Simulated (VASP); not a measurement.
Wanted: the native input for a VASP 6.6.1 run.

```yaml
Task: single point
Functional: PBE
Potentials_or_basis: VASP PAW PBE potentials, release 64 (In_d, O)
Cutoff: 520 eV
k_mesh: 1 × 1 × 1
Occupations: fermi-dirac, width 0.01 eV
Spin: collinear spin
Fixed_moment: 1 μB
Dipole_correction: no
Further_INCAR_settings: LREAL = Auto; ALGO = Normal; EDIFF = 1e-06; NBANDS = 198
```

The structure of In5O8 (a cell with a defect) lies in POSCAR:

```
In5O8
1.0
   -5.1445951700      5.1445951700      5.1445951700
    5.1445951700     -5.1445951700      5.1445951700
    5.1445951700      5.1445951700     -5.1445951700
In O
15 24
Direct
    0.2823065368      0.5321390785      0.7465856385
    0.7128306001      0.4651448899      0.2461290944
   -0.0000250811      0.5006331516     -0.0007221602
   -0.0014669496      0.0004258886      0.5003977220
    0.7445663197      0.2839161997      0.5316419427
    0.2487878009      0.7140491798      0.4665049910
    0.7843781878      0.0374600283      0.7523636884
    0.2165171703      0.9656323806      0.2500381030
    0.5325262348      0.7459077461      0.2865010795
    0.7525734222      0.7855936137      0.0381695285
    0.4996160356     -0.0014187801      0.0006068842
    0.2495660249      0.2170640619      0.9665539290
    0.4638941662      0.2462301270      0.7119566740
    0.9654988763      0.2490736661      0.2160707128
    0.0372333776      0.7534679420      0.7861921515
    0.5317577079      0.7953268602      0.5442219367
    0.7943878389      0.5439920563      0.5312421154
    0.5044790331      0.2290095122      0.9581328905
    0.7773559193      0.7329888064      0.2691621557
    0.2093987997      0.4591858896      0.4657725603
    0.2718674068      0.0090204786      0.0454601532
    0.4603812191      0.4651123047      0.2112981018
    0.9559204481      0.7293779624      0.9918328219
    0.7312148392      0.2248530781      0.2687158437
    0.9598420961      0.5049828941      0.2305241933
    0.2279477463      0.9579480136      0.5048364361
    0.0443582091      0.2721006487      0.0079375950
    0.0361810627      0.4930383939      0.7646432529
    0.7293350398      0.9918834631      0.9577940053
    0.2680241770      0.7308461680      0.2236162074
    0.9915533495      0.9571129131      0.7296036704
    0.7326820250      0.2699924781      0.7783902051
    0.2687864517      0.7771304076      0.7336537032
    0.2240626018      0.2691464410      0.7322068331
    0.4922302882      0.7638812665      0.0384019851
    0.0085286110      0.0452684896      0.2727136323
    0.7658486531      0.0391091641      0.4933592319
    0.5410759657      0.5320463014      0.7935027781
    0.4655575499      0.2095157332      0.4604425603
```

One way to write it, as run:

INCAR

```
PREC = Accurate ; ENCUT = 520
EDIFF = 1E-6 ; ISMEAR = -1
SIGMA = 0.01 ; LREAL = Auto
LASPH = True ; NELM = 200
ALGO = Normal ; ISIF = 2
LWAVE = False ; LCHARG = False
ISPIN = 2 ; MAGMOM = 0 0 0 0.01 0 0 0 0 0 0 0 -0.01 0 0.01 0 0.32 -0.4 -0.07 0.04 0.28 0.02 -0.21 0.03 -0.07 0.09 0.08 -0.02 -0.01 0.05 0.06 -0.03 0.02 -0.01 0.07 0.07 0.04 0.05 0.42 0.23
LORBIT = 11 ; NUPDOWN = 1.0
GGA = PE ; NBANDS = 198
GGA_COMPAT = False
```

KPOINTS

```
Automatic mesh
0
Gamma
  1 1 1
```

Potentials or basis: VASP PAW PBE potentials, release 64 (In_d, O).

Launch:

```bash
$ cat potpaw_PBE.64/In_d/POTCAR potpaw_PBE.64/O/POTCAR > POTCAR
$ mpirun -np 1 vasp_gam > vasp.out
```

Results of the run:

| Quantity | Value |
| --- | --- |
| Pressure | 1.0 GPa |
| Largest force | 0.030 eV/Å |
| Net moment | 1.00 μB per cell |
| Site moments | In -0.01, +0.01, +0.00, -0.00 (each value once); O +0.27, -0.33, -0.06, +0.03, +0.23, +0.01, -0.17, +0.02, -0.05, +0.07, +0.06, -0.01, +0.04, +0.05, -0.03, +0.34, +0.19 (each value once) μB |
| Valence electrons inside the program's atomic spheres | In 11.29, 11.30, 11.31, 11.28 (each value once); O 4.94, 4.92, 4.98, 5.00, 4.99, 4.95, 4.97 (each value once) |

Caveat: the k points lie up to 0.86 Å⁻¹ apart, too coarse for converged energies, forces and pressures; the total moment is fixed, so each spin has its own Fermi level and the state may be an excited one.

Wall time 9.8 min on 1 thread of AMD EPYC 9755 128-Core Processor (shared host), peak memory 0.94 GiB.
